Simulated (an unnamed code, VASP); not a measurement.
**NiO2: VASP beside the unnamed code**

The input INCAR:

```
SYSTEM = NiO2
ALGO = Normal
DIPOL = 0.5 0.5 0.366
EDIFF = 1E-6
ENCUT = 520
GGA = PE
GGA_COMPAT = .FALSE.
IDIPOL = 3
ISIF = 2
ISMEAR = 0
IVDW = 12
LASPH = .TRUE.
LCHARG = .FALSE.
LDIPOL = .TRUE.
LREAL = .FALSE.
LWAVE = .FALSE.
NBANDS = 31
NELM = 120
NELMDL = -8
PREC = Accurate
SIGMA = 0.05
```

Contents of KPOINTS:

```
k-points
0
G
  12 12 1
  0 0 0
```

POSCAR

```
NiO2
1.0
    2.8111734025      0.0000000000      0.0000000000
   -1.4055867013      2.4345350049      0.0000000000
    0.0000000000      0.0000000000     21.2823653132
O Ni
4 2
Direct
    0.9966341165      0.9932682330      0.2114426632
    0.6632971767      0.3265943535      0.3003041515
    1.3299638434      0.6599276868      0.4318684752
    0.9966269037     -0.0067461926      0.5207299635
    0.3299656466      0.6599312932      0.2558734073
    0.6632953735      0.3265907471      0.4762992194
```

Input for the unnamed code:

```yaml
crystal:
  lattice:
    - [2.8111734025, 0.0, 0.0]
    - [-1.4055867013, 2.4345350049, 0.0]
    - [0.0, 0.0, 21.2823653132]
  atoms:
    - { symbol: O, position: [0.9966341165, 0.993268233, 0.2114426632] }
    - { symbol: Ni, position: [0.3299656466, 0.6599312932, 0.2558734073] }
    - { symbol: O, position: [0.6632971767, 0.3265943535, 0.3003041515] }
    - { symbol: O, position: [1.3299638434, 0.6599276868, 0.4318684752] }
    - { symbol: Ni, position: [0.6632953735, 0.3265907471, 0.4762992194] }
    - { symbol: O, position: [0.9966269037, -0.0067461926, 0.5207299635] }
basis:
  ecutwfc: 420
kpoints:
  mp_grid: { grid: [12, 12, 1] }
hamiltonian:
  xc: pbe
  dispersion: d3bj
scf:
  occupations: { method: gaussian, width: 0.05 }
output:
  forces: true
  eigenvalues: true
efield:
  axis: 3
  dipole_correction: true
  ramp_width: 0.04
```

Alike in both runs: task single point; functional PBE; dispersion D3(BJ); k mesh 12 × 12 × 1; occupations gaussian, width 0.05 eV; no spin polarisation.

```csv
,VASP,unnamed code
version,VASP 6.6.1,unnamed code
potentials or method,"VASP PAW PBE potentials, release 64 (O, Ni)","scalar-relativistic, plane waves, PAW"
plane-wave cutoff (eV),520,420
valence electrons in the cell,44,60
```

The unnamed code gave:

* gap on the k mesh at the Fermi level (eV): 1.14
* least direct gap on the mesh (eV): 1.37
* rms of the force components (eV/Å): 0.019

Question: Which values does VASP return?

Answer: gap on the k mesh at the Fermi level (eV): 1.12; least direct gap on the mesh (eV): 1.35; rms of the force components (eV/Å): 0.035.

VASP's potentials hold 44 valence electrons a cell and the unnamed code's 60, so a difference there can come from the potentials and not from the codes. The unnamed code's warnings: structure snapped to symmetry.

How long it took:

- unnamed code: 14 s of wall time on 1 thread of an AMD EPYC 7R43 (Zen 3), started by `dft run input.yaml --threads 1 --pin off --max-ram 3072MiB --backend cpu --events-out ev --progress --plain --runs-dir out`.

Each time is that of a single run on a host shared with other jobs, which can slow it. A time includes anything else that the run computed. The unnamed code was a development build.
